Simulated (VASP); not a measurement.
# AcSi: single point with PBE

Crystal: AcSi.

```
Ac Si
1.0
     2.35530   -5.82000    0.00000
     2.35530    5.82000    0.00000
     0.00000    0.00000    4.06821
Ac Si
2 2
Direct
  0.85755 0.14245 0.25000
  0.14245 0.85755 0.75000
  0.56442 0.43558 0.25000
  0.43558 0.56442 0.75000
```

```json
{
  "Program": "VASP 6.6.1",
  "Task": "single point",
  "Functional": "PBE",
  "Potentials or basis": "VASP PAW PBE potentials, release 64 (Ac, Si)",
  "Cutoff": "500 eV",
  "k mesh": "8 × 8 × 8",
  "Occupations": "gaussian, width 0.05 eV",
  "Spin": "no spin polarisation"
}
```

```yaml
Pressure: 1.2 GPa
Largest_force: 0.005 eV/Å
Band_gap_on_the_k_mesh: zero (bands 15 and 16 overlap by 1.34 eV)
```

Forces in eV/Å, atoms in the order of the input:
```
Ac   0.000  0.000  0.000
Ac   0.000  0.000  0.000
Si   0.000 -0.005  0.000
Si   0.000  0.005  0.000
```

Levels at points of the mesh, in eV from the Fermi level:
| k point | band 11 | band 12 | band 13 | band 14 | band 15 | band 16 | band 17 | band 18 | band 19 | band 20 |
| --- | --- | --- | --- | --- | --- | --- | --- | --- | --- | --- |
| (0.00, 0.00, 0.00) | -2.45 | -2.33 | -2.03 | -1.56 | 0.63 | 0.71 | 1.53 | 1.76 | 2.03 | 2.55 |
| (0.50, 0.00, 0.00) | -3.69 | -2.65 | -2.44 | -1.64 | 0.46 | 0.51 | 0.78 | 1.86 | 2.04 | 2.31 |
| (0.50, 0.50, 0.00) | -2.28 | -2.23 | -2.21 | -1.28 | -1.18 | 0.77 | 1.32 | 1.58 | 2.04 | 2.31 |
| (0.00, 0.00, 0.50) | -2.94 | -2.94 | -2.41 | -2.41 | -0.49 | -0.49 | 2.31 | 2.31 | 3.04 | 3.04 |
| (0.50, 0.00, 0.50) | -2.94 | -2.94 | -1.69 | -1.69 | 0.39 | 0.39 | 2.49 | 2.49 | 3.24 | 3.24 |
| (0.50, 0.50, 0.50) | -3.24 | -3.24 | -1.94 | -1.94 | -0.18 | -0.18 | 0.69 | 0.69 | 0.96 | 0.96 |

Run time: 10 min on 1 thread of Intel Xeon 8259CL, on a shared host, peak memory 0.43 GiB.

Caveat: spin-orbit coupling is left out, which moves the levels of the heavy elements.
